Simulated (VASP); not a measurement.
Input of a VASP 6.6.1 run:

Contents of INCAR:

```
  ALGO = Fast
  EDIFF = 1E-6
  ENCUT = 520
  GGA = PE
  ISIF = 2
  ISMEAR = 0
  LASPH = T
  LCHARG = F
  LREAL = F
  LWAVE = F
  NBANDS = 14
  NELM = 80
  PREC = Accurate
  SIGMA = 0.15
```

The input KPOINTS:

```
k-points
0
Gamma
  18 18 10
```

Contents of POSCAR:

```
TiAl
1.0
    2.9292262778      0.0000000000      0.0000000000
   -1.4646131389      2.5367843700      0.0000000000
    0.0000000000      0.0000000000      4.7262143036
Ti Al
1 1
Direct
    0.0000000000      0.0000000000      0.0075179876
    0.3333333333      0.6666666667      0.4866626023
```

Potentials or basis: VASP PAW PBE potentials, release 64 (Ti_sv, Al).

Launch:

```console
$ cat potpaw_PBE.64/Ti_sv/POTCAR potpaw_PBE.64/Al/POTCAR > POTCAR
$ mpirun -np 1 vasp_std > vasp.out
```

(1) Predict the largest force.

(2) What does it give for the band gap on the k mesh?

(3) Predict the pressure.

Answers

(1) 0.592 eV/Å.

(2) zero (an odd number of electrons rules out a gap without spin polarisation).

(3) -4.7 GPa.

Caveat: the cell differs from its parent crystal (atoms displaced along a vibrational mode, the cell strained); the cell stands under tension.

The PBE single point behind this (2 atoms in its input) needed 3.2 min of wall time on one MPI rank of Intel Xeon Platinum 8488C (Sapphire Rapids). The host was shared, so the time is rough.
